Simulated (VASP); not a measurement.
Write the native input for VASP 6.6.1 that does the following.

```yaml
Task: single point
Functional: PBE
Potentials_or_basis: VASP PAW PBE potentials, release 64 (Sn_d, O)
Cutoff: 600 eV
k_mesh: 1 × 1 × 1, shifted
Occupations: fermi-dirac, width 0.01 eV
Spin: no spin polarisation
Dipole_correction: no
Further_INCAR_settings: ALGO = Normal; EDIFF = 1e-06; NBANDS = 122
```

The structure of SnO2 lies in POSCAR:

```
SnO2
1.0
    4.8271707464      4.8271707464      0.0000000000
   -4.8271707464      4.8271707464      0.0000000000
    0.0000000000      0.0000000000      6.4764427897
Sn O
8 16
Direct
    0.0000000000      0.5000000000      0.2500000000
    0.5000000000      0.0000000000      0.2500000000
    0.0000000000      0.0000000000      0.0000000000
    0.5000000000      0.5000000000      0.0000000000
    0.0000000000      0.5000000000      0.7500000000
    0.5000000000      0.0000000000      0.7500000000
    0.0000000000      0.0000000000      0.5000000000
    0.5000000000      0.5000000000      0.5000000000
    0.0032199159      0.8066251186      0.2501219601
    0.5032199159      0.3066251186      0.2501219601
   -0.0032199159      0.1933748814      0.2498780399
    0.4967800841      0.6933748814      0.2498780399
    0.3066251186      0.0032199159      0.0001219601
    0.8066251186      0.5032199159      0.0001219601
    0.1933748814      0.4967800841     -0.0001219601
    0.6933748814     -0.0032199159     -0.0001219601
    0.0032199159      0.8066251186      0.7501219601
    0.5032199159      0.3066251186      0.7501219601
   -0.0032199159      0.1933748814      0.7498780399
    0.4967800841      0.6933748814      0.7498780399
    0.3066251186      0.0032199159      0.5001219601
    0.8066251186      0.5032199159      0.5001219601
    0.1933748814      0.4967800841      0.4998780399
    0.6933748814     -0.0032199159      0.4998780399
```

These files were run (other wordings do the same):

INCAR

```
SYSTEM = SnO2
PREC = Accurate ; ENCUT = 600
EDIFF = 1E-6 ; ISMEAR = -1
SIGMA = 0.01 ; LREAL = .FALSE.
LASPH = .TRUE. ; NELM = 120
ALGO = Normal ; ISIF = 2
LWAVE = .FALSE. ; LCHARG = .TRUE.
GGA = PE ; LELF = .TRUE.
LVHAR = .TRUE. ; NBANDS = 122
GGA_COMPAT = .FALSE.
```

KPOINTS

```
Automatic mesh
0
Gamma
  1 1 1
  0.25 0.25 0.25
```

Potentials or basis: VASP PAW PBE potentials, release 64 (Sn_d, O).

Run with:

```console
$ cat potpaw_PBE.64/Sn_d/POTCAR potpaw_PBE.64/O/POTCAR > POTCAR
$ mpirun -np 1 vasp_std > vasp.out
```

Results of the run:

```json
{
 "Pressure": "0.4 GPa",
 "Largest force": "0.022 eV/Å",
 "Band gap on the k mesh": "2.85 eV"
}
```

Caveat: spin-orbit coupling is left out, which moves the levels of the heavy elements; a shifted mesh leaves out Γ, where band edges can lie.

Wall time 5.2 min on 1 thread of Intel Xeon 8481C, with other jobs on the host, peak memory 0.47 GiB.
